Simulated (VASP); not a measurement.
LiH: single point with PBE

LiH:

```
CELL_PARAMETERS angstrom
0.00000 2.00340 2.00340
2.00340 0.00000 2.00340
2.00340 2.00340 0.00000
ATOMIC_POSITIONS crystal
Li 0.00000 0.00000 0.00000
H 0.50000 0.50000 0.50000
```

| Quantity | Value |
| --- | --- |
| Program | VASP 6.6.1 |
| Task | single point |
| Functional | PBE |
| Potentials or basis | VASP PAW PBE potentials, release 64 (Li_sv, H) |
| Cutoff | 750 eV |
| k mesh | 10 × 10 × 10 |
| Occupations | gaussian, width 0.01 eV |
| Spin | no spin polarisation |

| Property | Result |
| --- | --- |
| Pressure | -0.2 GPa |
| Band gap on the k mesh | 2.98 eV |

Levels at points of the mesh, in eV from the valence-band top:
```csv
k point,band 1,band 2,band 3,band 4,band 5,band 6
"(0.00, 0.00, 0.00)",-44.28,-5.44,16.10,17.91,17.91,17.91
"(0.50, 0.00, 0.00)",-44.23,-2.63,4.91,13.67,16.52,16.52
"(0.50, 0.50, 0.00)",-44.22,0.00,2.98,10.82,10.82,13.99
```

Wall time 10 s on 1 thread of Intel(R) Xeon(R) Platinum 8259CL CPU @ 2.50GHz (Skylake/Cascade Lake), on a shared host, peak memory 0.15 GiB.

A k mesh can miss the band edges.
